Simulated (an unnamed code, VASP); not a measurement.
**One calculation of ZnH5, two programs**

File INCAR:

```
ALGO     = Normal         # electronic algorithm
EDIFF    = 1E-6           # SCF threshold, eV
EDIFFG   = -0.04          # ionic threshold
ENCUT    = 600            # plane-wave cutoff, eV
GGA      = PE             # functional
IBRION   = 2              # ionic algorithm
ISIF     = 3              # what is computed and relaxed
ISMEAR   = 0              # smearing method
LASPH    = T              # aspherical terms in the spheres
LCHARG   = F              # write CHGCAR
LREAL    = F              # projectors in reciprocal space
LWAVE    = F              # write WAVECAR
NELM     = 80             # most SCF steps
NSW      = 90             # ionic steps
PREC     = Accurate       # precision mode
SIGMA    = 0.1            # smearing width, eV
```

KPOINTS

```
k-points
0
Gamma
  6 6 4
```

POSCAR

```
ZnH5
1.0
    3.2225142300      0.0000000000      0.0000000000
   -1.6112571200      2.7907791900      0.0000000000
    0.0000000000      0.0000000000      4.8338253000
Zn H
1 5
Direct
    0.0000000000      0.0000000000      0.0000000000
    0.0000000000      0.0000000000      0.6350366500
    0.0000000000      0.0000000000      0.3649633500
    0.2375938000      0.7624062000      0.0000000000
    0.2375938000      0.4751876000      0.0000000000
    0.5248124000      0.7624062000      0.0000000000
```

Input for the unnamed code:

```yaml
crystal:
  lattice:
    - [3.22251423, 0.0, 0.0]
    - [-1.61125712, 2.79077919, 0.0]
    - [0.0, 0.0, 4.8338253]
  atoms:
    - { symbol: Zn, position: [0.0, 0.0, 0.0] }
    - { symbol: H, position: [0.0, 0.0, 0.63503665] }
    - { symbol: H, position: [0.0, 0.0, 0.36496335] }
    - { symbol: H, position: [0.2375938, 0.7624062, 0.0] }
    - { symbol: H, position: [0.2375938, 0.4751876, 0.0] }
    - { symbol: H, position: [0.5248124, 0.7624062, 0.0] }
basis:
  ecutwfc: 420
kpoints:
  mp_grid: { grid: [6, 6, 4] }
hamiltonian:
  xc: pbe
scf:
  occupations: { method: gaussian, width: 0.1 }
  lower_state_search: "off"
output:
  forces: true
  stress: true
  eigenvalues: true
relax:
  adjacent_minimum: "off"
  f_tol: 0.04
  max_steps: 70
  cell: { stress_tol: 0.4 }
```

Alike in both runs: task relaxation of cell and atoms; functional PBE; k mesh 6 × 6 × 4; occupations gaussian, width 0.1 eV; no spin polarisation.

```csv
,VASP,unnamed code
version,VASP 6.6.1,unnamed code
potentials or method,"VASP PAW PBE potentials, release 64 (Zn, H), cutoff 600 eV","scalar-relativistic, plane waves, PAW"
valence electrons in the cell,17,17
```

```csv
,VASP,unnamed code,unnamed code less VASP
"gap on the k mesh at the Fermi level, each at its own relaxed structure (eV)",none,none,-
relaxed volume (Å³/atom),15.37,15.93,+0.564
relaxed length of the cell vector where the two differ most in proportion (Å),5.718,5.817,+0.0986
```

A gap of «none» marks a metal or a gap that the smearing closes.

The k mesh is coarse, so the values compare programs but aren't converged. Noted on VASP's run: the volume moved by over 15 %.

Time and hardware:

- unnamed code: 50 s of wall time on 1 thread of an Intel Xeon at 2.7 GHz, started by `dft run input.yaml --threads 1 --pin off --max-ram 2560MiB --backend cpu --events-out ev --progress --plain --runs-dir out`.

Each run was timed once on a shared host, so it is rough. The unnamed code's time covers its whole relaxation, of 15 steps. The unnamed code was a development build.
